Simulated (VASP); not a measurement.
## SnS: single point with PBE

Crystal: SnS.

```
CELL_PARAMETERS angstrom
11.21849 0.00000 0.00000
0.00000 3.96175 0.00000
0.00000 0.00000 4.43348
ATOMIC_POSITIONS crystal
Sn 0.11918 0.25000 0.12581
Sn 0.38082 0.75000 0.62581
Sn 0.61918 0.25000 0.37419
Sn 0.88082 0.75000 0.87419
S 0.84950 0.25000 0.48710
S 0.65050 0.75000 0.98710
S 0.34950 0.25000 0.01290
S 0.15050 0.75000 0.51290
```

* Program: VASP 6.6.1
* Task: single point
* Functional: PBE
* Potentials or basis: VASP PAW PBE potentials, release 64 (Sn_d, S)
* Cutoff: 500 eV
* k mesh: 2 × 6 × 6
* Occupations: fermi-dirac, width 0.02 eV
* Spin: no spin polarisation

- Pressure: 2.1 GPa
- Largest force: 0.185 eV/Å
- Band gap on the k mesh: 0.88 eV (least direct gap 1.10 eV)

Forces on the atoms (eV/Å):
```
Sn  -0.130  0.000 -0.132
Sn   0.130  0.000 -0.132
Sn  -0.130  0.000  0.132
Sn   0.130  0.000  0.132
S    0.104  0.000 -0.152
S   -0.104  0.000 -0.152
S    0.104  0.000  0.152
S   -0.104  0.000  0.152
```

Stress tensor (GPa, compression positive):
```
2.15 0.00 0.00
0.00 2.32 0.00
0.00 0.00 1.87
```

Levels at points of the mesh, in eV from the valence-band top:
| k point | band 36 | band 37 | band 38 | band 39 | band 40 | band 41 | band 42 | band 43 | band 44 | band 45 |
| --- | --- | --- | --- | --- | --- | --- | --- | --- | --- | --- |
| (0.00, 0.00, 0.00) | -2.06 | -1.81 | -1.00 | -0.80 | -0.35 | 1.12 | 2.82 | 2.92 | 2.97 | 3.27 |
| (0.50, 0.00, 0.00) | -2.14 | -2.01 | -2.01 | -0.53 | -0.53 | 2.62 | 2.62 | 2.67 | 2.67 | 4.03 |
| (0.00, 0.50, 0.00) | -2.05 | -1.02 | -1.02 | -0.99 | -0.99 | 1.40 | 1.40 | 1.65 | 1.65 | 2.34 |
| (0.50, 0.50, 0.00) | -2.36 | -1.13 | -1.13 | -1.13 | -1.13 | 1.72 | 1.72 | 1.72 | 1.72 | 2.74 |
| (0.00, 0.00, 0.50) | -1.71 | -0.98 | -0.98 | -0.01 | -0.01 | 1.60 | 1.60 | 2.12 | 2.12 | 2.50 |
| (0.50, 0.00, 0.50) | -2.14 | -0.77 | -0.77 | 0.00 | 0.00 | 1.59 | 1.59 | 2.07 | 2.07 | 2.54 |
| (0.00, 0.50, 0.50) | -3.26 | -2.21 | -2.21 | -1.33 | -1.33 | 2.86 | 2.86 | 2.97 | 2.97 | 4.61 |
| (0.50, 0.50, 0.50) | -3.77 | -1.50 | -1.50 | -1.50 | -1.50 | 2.69 | 2.69 | 2.69 | 2.69 | 4.45 |

It took 5.9 min on 1 thread of Oxide Virtual Turin-like Processor, on a shared host, peak memory 0.36 GiB.

Caveat: spin-orbit coupling is left out, which moves the levels of the heavy elements. A k mesh can miss the band edges.
